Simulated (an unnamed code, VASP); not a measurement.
**One calculation of MoSeS, two programs**

The input INCAR:

```
SYSTEM = MoSeS
PREC     = Accurate       ! precision mode
ENCUT    = 400            ! plane-wave cutoff, eV
EDIFF    = 1E-6           ! SCF threshold, eV
ISMEAR   = 0              ! smearing method
SIGMA    = 0.04           ! smearing width, eV
LREAL    = .FALSE.        ! projectors in reciprocal space
LASPH    = .TRUE.         ! aspherical terms in the spheres
NELM     = 120            ! most SCF steps
ALGO     = Normal         ! electronic algorithm
ISIF     = 2              ! what is computed and relaxed
LWAVE    = .FALSE.        ! write WAVECAR
LCHARG   = .TRUE.         ! write CHGCAR
LDIPOL   = .TRUE.       
IDIPOL   = 3            
DIPOL    = 0.5 0.5 0.630
GGA      = PS             ! functional
LELF     = .TRUE.         ! ELF
LVHAR    = .TRUE.       
LVACPOTAV= .TRUE.       
NBANDS   = 20             ! bands
GGA_COMPAT= .FALSE.      
NELMDL   = -8
```

KPOINTS

```
Automatic mesh
0
G
  12 12 1
  0 0 0
```

Contents of POSCAR:

```
MoSeS
1.0
    3.1742892627      0.0000000000      0.0000000000
   -1.5871446313      2.7490151404      0.0000000000
    0.0000000000      0.0000000000     24.9400000000
S Mo Se
1 1 1
Direct
    0.0000000000      0.0000000000      0.5659293224
    0.3333333333      0.6666666667      0.6274627594
    0.0000000000      0.0000000000      0.6959676383
```

Input for the unnamed code:

```yaml
crystal:
  lattice:
    - [3.1742892627, 0.0, 0.0]
    - [-1.5871446313, 2.7490151404, 0.0]
    - [0.0, 0.0, 24.94]
  atoms:
    - { symbol: S, position: [0.0, 0.0, 0.5659293224] }
    - { symbol: Mo, position: [0.3333333333, 0.6666666667, 0.6274627594] }
    - { symbol: Se, position: [0.0, 0.0, 0.6959676383] }
basis:
  ecutwfc: 420
kpoints:
  mp_grid: { grid: [12, 12, 1] }
hamiltonian:
  xc: pbesol
scf:
  occupations: { method: gaussian, width: 0.04 }
  n_extra_bands: 7
  max_iter: 160
output:
  forces: true
  eigenvalues: true
  write_density: true
  write_potential: true
  elf: true
  volumetric_format: npy
efield:
  axis: 3
  dipole_correction: true
```

Alike in both runs: task single point; functional PBEsol; k mesh 12 × 12 × 1; occupations gaussian, width 0.04 eV; no spin polarisation.

|  | VASP | unnamed code |
| --- | --- | --- |
| version | VASP 6.6.1 | unnamed code |
| potentials or method | VASP PAW PBE potentials, release 64 (S, Mo_sv, Se), cutoff 400 eV | scalar-relativistic, plane waves, PAW |
| valence electrons in the cell | 26 | 36 |

The unnamed code gave:

| Property | Result |
| --- | --- |
| gap on the k mesh at the Fermi level (eV) | 1.70 |
| least direct gap on the mesh (eV) | 1.81 |
| rms of the force components (eV/Å) | 0.002 |

Which values does VASP return?

gap on the k mesh at the Fermi level (eV): 1.71; least direct gap on the mesh (eV): 1.81; rms of the force components (eV/Å): 0.021.

VASP's potentials were made for PBE, not for PBEsol. Atom by atom the forces differ by 0.022 eV/Å (rms over components). VASP's potentials hold 26 valence electrons a cell and the unnamed code's 36, so a difference there can come from the potentials and not from the codes. The unnamed code's warnings: xc potential rough in thin density.

Run times:

|  | unnamed code | VASP |
| --- | --- | --- |
| wall time | 6.5 s | not given |
| run on | 2 threads | 1 core |
| processor | AMD EPYC 7R43 (Zen 3) | Intel Xeon Platinum 8259CL (Skylake/Cascade Lake) |
| launch command | `dft run input.yaml --threads 2 --pin off --max-ram 5120MiB --backend cpu --events-out ev --progress --plain --runs-dir out` | `mpirun -np 1 vasp_std > vasp.out` |

Each time is that of a single run on a host shared with other jobs, which can slow it. A run may also have computed things that aren't shown. The unnamed code was a development build.
